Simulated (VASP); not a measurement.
# ZrNb3 (Pm-3m) in VASP: a series of runs, part 2 of 2

VASP 6.6.1. Earlier steps stand in the parts before.

## 3. Relaxation of cell and atoms, PBE

This run uses another cell than the first one, of 19.54 Å³/atom.

The input, INCAR:

```
  PREC = Accurate
  ENCUT = 600
  EDIFF = 1E-6
  ISMEAR = 0
  SIGMA = 0.1
  LREAL = False
  LASPH = True
  NELM = 100
  ALGO = Fast
  ISIF = 3
  LWAVE = False
  LCHARG = False
  GGA = PE
  IBRION = 2
  NSW = 100
  EDIFFG = -0.01
```

The input, KPOINTS:

```
regular mesh
0
Gamma
  12 12 12
```

The input, POSCAR:

```
ZrNb3
1.0
    4.2755210551      0.0000000000      0.0000000000
    0.0000000000      4.2755210551      0.0000000000
    0.0000000000      0.0000000000      4.2755210551
Zr Nb
1 3
Direct
    0.0000000000      0.0000000000      0.0000000000
    0.0000000000      0.5000000000      0.5000000000
    0.5000000000      0.0000000000      0.5000000000
    0.5000000000      0.5000000000      0.0000000000
```

Potentials or basis: VASP PAW PBE potentials, release 64 (Zr_sv, Nb_sv).

Launch:

```
> cat potpaw_PBE.64/Zr_sv/POTCAR potpaw_PBE.64/Nb_sv/POTCAR > POTCAR
> mpirun -np 1 vasp_std > vasp.out
```

OUTCAR:

```text
PREC = Accurate
   ENCUT = 600
   EDIFF = 1E-6
   ISMEAR = 0
   LREAL = False
   LASPH = True
   NELM = 100
   ISIF = 3
   GGA = PE
   IBRION = 2
   NSW = 100
   EDIFFG = -0.01

 ion  position               nearest neighbor table
   1  0.000  0.000  0.000-   2 3.02   3 3.02   4 3.02   2 3.02   3 3.02   2 3.02   4 3.02   2 3.02
                             3 3.02   4 3.02   3 3.02   4 3.02
   2  0.000  0.500  0.500-   1 3.02   3 3.02   4 3.02   1 3.02   4 3.02   1 3.02   3 3.02   1 3.02
                             3 3.02   4 3.02   4 3.02   3 3.02
   3  0.500  0.000  0.500-   1 3.02   2 3.02   4 3.02   1 3.02   4 3.02   2 3.02   4 3.02   4 3.02
                             1 3.02   2 3.02   1 3.02   2 3.02
   4  0.500  0.500  0.000-   1 3.02   2 3.02   3 3.02   2 3.02   3 3.02   1 3.02   3 3.02   3 3.02
                             1 3.02   2 3.02   2 3.02   1 3.02

  LATTYP: Found a simple cubic cell.
 ALAT       =     4.2755210551

  Lattice vectors:

 A1 = (   4.2755210551,   0.0000000000,   0.0000000000)
 A2 = (   0.0000000000,   4.2755210551,   0.0000000000)
 A3 = (   0.0000000000,   0.0000000000,   4.2755210551)

Analysis of symmetry for initial positions (statically):
=====================================================================
 Subroutine PRICEL returns:
 Original cell was already a primitive cell.

 Routine SETGRP: Setting up the symmetry group for a
 simple cubic supercell.

 Subroutine GETGRP returns: Found 48 space group operations
 (whereof 48 operations were pure point group operations)
 out of a pool of 48 trial point group operations.

The static configuration has the point symmetry O_h .

Analysis of symmetry for dynamics (positions and initial velocities):
=====================================================================
 Subroutine PRICEL returns:
 Original cell was already a primitive cell.

 Routine SETGRP: Setting up the symmetry group for a
 simple cubic supercell.

 Subroutine GETGRP returns: Found 48 space group operations
 (whereof 48 operations were pure point group operations)
 out of a pool of 48 trial point group operations.

The dynamic configuration has the point symmetry O_h .

 Subroutine INISYM returns: Found 48 space group operations
 (whereof 48 operations are pure point group operations),
 and found     1 'primitive' translations

----------------------------------------------------------------------------------------

                                     Primitive cell

  volume of cell :      78.1569

  direct lattice vectors                    reciprocal lattice vectors
     4.275521055  0.000000000  0.000000000     0.233889621  0.000000000  0.000000000
     0.000000000  4.275521055  0.000000000     0.000000000  0.233889621  0.000000000
     0.000000000  0.000000000  4.275521055     0.000000000  0.000000000  0.233889621

  length of vectors
     4.275521055  4.275521055  4.275521055     0.233889621  0.233889621  0.233889621

  position of ions in fractional coordinates (direct lattice)
     0.000000000  0.000000000  0.000000000
     0.000000000  0.500000000  0.500000000
[... 43 lines left out ...]
  0.416667  0.000000  0.000000      6.000000
[... 16 lines left out ...]
  0.333333  0.333333  0.000000     12.000000
  0.416667  0.333333  0.000000     24.000000
 [... further k-points ...]
   k-points           NKPTS =     84   k-points in BZ     NKDIM =     84   number of bands    NBANDS=     30
   number of dos      NEDOS =    301   number of ions     NIONS =      4
   total plane-waves  NPLWV =  46656
   dimension x,y,z NGX =    36 NGY =   36 NGZ =   36
   dimension x,y,z NGXF=    72 NGYF=   72 NGZF=   72
   ions per type =               1   3
   NGX,Y,Z   is equivalent  to a cutoff of  14.00, 14.00, 14.00 a.u.
   NGXF,Y,Z  is equivalent  to a cutoff of  28.00, 28.00, 28.00 a.u.
 SYSTEM =  unknown system
   PREC   = accura    normal or accurate (medium, high low for compatibility)
   ISTART =      0    job   : 0-new  1-cont  2-samecut
   ICHARG =      2    charge: 1-file 2-atom 10-const
   ISPIN  =      1    spin polarized calculation?
   LNONCOLLINEAR =      F non collinear calculations
   LSORBIT =      F    spin-orbit coupling
   LASPH  =      T    aspherical Exc in radial PAW
   ENCUT  =  600.0 eV  44.10 Ry    6.64 a.u.   8.54  8.54  8.54*2*pi/ulx,y,z
   NELM   =    100;   NELMIN=  2; NELMDL= -5     # of ELM steps
   EDIFF  = 0.1E-05   stopping-criterion for ELM
   LREAL  =      F    real-space projection
   EDIFFG = -.1E-01   stopping-criterion for IOM
   NSW    =    100    number of steps for IOM
   IBRION =      2    ionic relax: 0-MD 1-quasi-New 2-CG
   NFREE  =      1    steps in history (QN), initial steepest desc. (CG)
   ISIF   =      3    stress and relaxation
   ISYM   =      2    0-nonsym 1-usesym 2-fastsym
   POTIM  = 0.5000    time-step for ionic-motion
   TEBEG  =    0.0;   TEEND  =   0.0 temperature during run
   PSTRESS=    0.0 pullay stress
   NELECT =      51.0000    total number of electrons
   NUPDOWN=      -1.0000    fix difference up-down
   EMIN   =  10.00;   EMAX   =-10.00  energy-range for DOS
   EFERMI =   0.00;   METHOD = LEGACY
   ISMEAR =     0;   SIGMA  =   0.10  broadening in eV -4-tet -1-fermi 0-gaus
   EFERMI_NEDOS =   21; number of points for ismear=-14 and -15
   IALGO  =     68    algorithm
   IMIX   =      4    mixing-type and parameters
     AMIX     =   0.40;   BMIX     =  1.00
     AMIX_MAG =   1.60;   BMIX_MAG =  1.00
  volume/ion in A,a.u.               =      19.54       131.86
  Fermi-wavevector in a.u.,A,eV,Ry     =   1.419959  2.683334 27.433208  2.016284
  Thomas-Fermi vector in A             =   2.540925
   LORBIT       =      0    0 simple, 1 ext, 2 COOP (PROOUT), +10 PAW based schemes
   GGA     = PE    functional components
   LHFCALC =     F    Hartree Fock is set to
   AEXX    =    0.0000 exact exchange contribution
   IVDW    =     0    specifies the selected vdW correction
   LEPSILON=     F    determine dielectric tensor
   LRPA    =     F    only Hartree local field effects (RPA)
 conjugate gradient relaxation of ions
 non-spin polarized calculation
 RMM-DIIS sequential band-by-band and
 Gauss-broadening in eV      SIGMA  =   0.10
  energy-cutoff  :      600.00
  volume of cell :       78.16
 maximum number of plane-waves:      2629
 NGX is ok and might be reduce to    36

--------------------------------------- Ionic step        1  -------------------------------------------

 number of electron      51.0000002 magnetization

 Free energy of the ion-electron system (eV)
  ---------------------------------------------------
  ext. energy  EPLUGINS =         0.00000000
  ---------------------------------------------------
  free energy    TOTEN  =       -38.01749668 eV

  energy without entropy =      -37.98905416  energy(sigma->0) =      -38.00327542

------------------------ aborting loop because EDIFF is reached ----------------------------------------

  FORCE on cell =-STRESS in cart. coord.  units (eV):
  Direction    XX          YY          ZZ          XY          YZ          ZX
  --------------------------------------------------------------------------------------
  -------------------------------------------------------------------------------------
  Total        0.5657427      0.5657427      0.5657427      0.0000000      0.0000000     -0.0000000
  in kB       11.5974469     11.5974469     11.5974469      0.0000000      0.0000000     -0.0000000
  external PRESSURE =      11.5974469 kB  Pullay stress =       0.0000000 kB
[... 63 lines left out ...]
--------------------------------------- Ionic step        3  -------------------------------------------

 number of electron      51.0000001 magnetization

 Free energy of the ion-electron system (eV)
  ---------------------------------------------------
  ext. energy  EPLUGINS =         0.00000000
  ---------------------------------------------------
  free energy    TOTEN  =       -38.01975374 eV

  energy without entropy =      -37.99107635  energy(sigma->0) =      -38.00541505

 E-fermi :  10.4736     XC(G=0): -11.9996

 val. band max:       10.4735671875   @ k =   0.3333   0.1667   0.1667
 cond. band min:      10.4950091111   @ k =   0.4167   0.3333   0.3333
 fundamental gap:      0.0214419236
 Fermi energy:        10.4736397873

 k-point     1 :       0.0000    0.0000    0.0000
  band No.  band energies     occupation
      1     -44.2809      2.00000
      2     -44.1205      2.00000
      3     -44.1205      2.00000
      4     -37.8429      2.00000
      5     -20.6287      2.00000
      6     -20.6287      2.00000
[... 781 lines left out ...]
     29      11.9549      0.00000
     30      12.1751      0.00000

 [... further k-points ...]

------------------------ aborting loop because EDIFF is reached ----------------------------------------

  FORCE on cell =-STRESS in cart. coord.  units (eV):
  Direction    XX          YY          ZZ          XY          YZ          ZX
  --------------------------------------------------------------------------------------
  -------------------------------------------------------------------------------------
  Total       -0.0012269     -0.0012269     -0.0012269      0.0000000     -0.0000000     -0.0000000
  in kB       -0.0249502     -0.0249502     -0.0249502      0.0000000     -0.0000000     -0.0000000
  external PRESSURE =      -0.0249502 kB  Pullay stress =       0.0000000 kB
[... 19 lines left out ...]
  FREE ENERGIE OF THE ION-ELECTRON SYSTEM (eV)
  ---------------------------------------------------
  free  energy   TOTEN  =       -38.0197537444 eV

  energy  without entropy=      -37.9910763520  energy(sigma->0) =      -38.00541505

 reached required accuracy - stopping structural energy minimisation
```

OSZICAR:

```text
N       E                     dE             d eps       ncg     rms          rms(c)
DAV:   1     0.733459760079E+03    0.73346E+03   -0.30495E+04  5040   0.195E+03
DAV:   2     0.232138498742E+02   -0.71025E+03   -0.69933E+03  6148   0.746E+02
DAV:   3    -0.349026803748E+02   -0.58117E+02   -0.56308E+02  8736   0.154E+02
[... 131 lines left out ...]
RMM:  16    -0.380197485455E+02   -0.23610E-05   -0.25533E-05  5308   0.211E-02    0.425E-03
RMM:  17    -0.380197505288E+02   -0.19833E-05   -0.20074E-05  4972   0.185E-02    0.482E-03
RMM:  18    -0.380197519144E+02   -0.13856E-05   -0.14383E-05  4719   0.163E-02    0.541E-03
RMM:  19    -0.380197529669E+02   -0.10525E-05   -0.10947E-05  4451   0.145E-02    0.589E-03
RMM:  20    -0.380197537444E+02   -0.77751E-06   -0.81895E-06  4093   0.132E-02
   3 F= -.38019754E+02 E0= -.38005415E+02  d E =-.225706E-02
```

It took 57 min on 1 thread of Intel Xeon 8259CL, shared host; peak memory 0.37 GiB.

Results:

```yaml
Free_energy: -38.0198 eV
Relaxed_volume: 19.70 Å³/atom
Relaxed_cell: a = 4.287 Å, b = 4.287 Å, c = 4.287 Å, α = 90.00°, β = 90.00°, γ = 90.00°
Space_group_after_relaxing_to_0.1_Å: Pm-3m (No. 221)
Energy_gained_by_relaxing: 0.6 meV/atom
Ionic_steps: 3
Pressure_after_relaxing: 0.0 GPa
Band_gap_on_the_k_mesh: zero (an odd number of electrons rules out a gap without spin polarisation)
```

The path:
```tsv
step	energy change (eV)	largest force (eV/Å)	pressure (GPa)	volume (Å³)
1	0.0000	0.0000	1.16	78.16
2	0.0031	0.0000	-1.73	79.77
3	-0.0023	0.0000	0.00	78.79
```

Final structure:
```cif
data_structure
_symmetry_space_group_name_H-M 'P 1'
_symmetry_Int_Tables_number 1
_cell_length_a 4.2870
_cell_length_b 4.2870
_cell_length_c 4.2870
_cell_angle_alpha 90.000
_cell_angle_beta 90.000
_cell_angle_gamma 90.000
_cell_volume 78.79
loop_
_atom_site_label
_atom_site_type_symbol
_atom_site_fract_x
_atom_site_fract_y
_atom_site_fract_z
_atom_site_occupancy
Zr1 Zr 0.00000 0.00000 0.00000 1
Nb1 Nb 0.00000 0.50000 0.50000 1
Nb2 Nb 0.50000 0.00000 0.50000 1
Nb3 Nb 0.50000 0.50000 0.00000 1
```

Levels at points of the mesh, in eV from the Fermi level:
```
           k point  band 23  band 24  band 25  band 26  band 27  band 28  band 29  band 30
(0.00, 0.00, 0.00)    -3.04     0.30     0.30     0.30     2.79     2.79     3.47     3.47
(0.50, 0.00, 0.00)    -1.01    -1.01    -0.87    -0.87     0.58     0.88     1.72     1.79
(0.50, 0.50, 0.00)    -0.94    -0.94    -0.91    -0.91    -0.77    -0.54     1.23     1.25
(0.50, 0.50, 0.50)    -0.10     0.16     0.16     0.16     0.40     0.40     1.16     1.40
```

The gap in the log of VASP goes by the Fermi energy; the results here count the filled bands.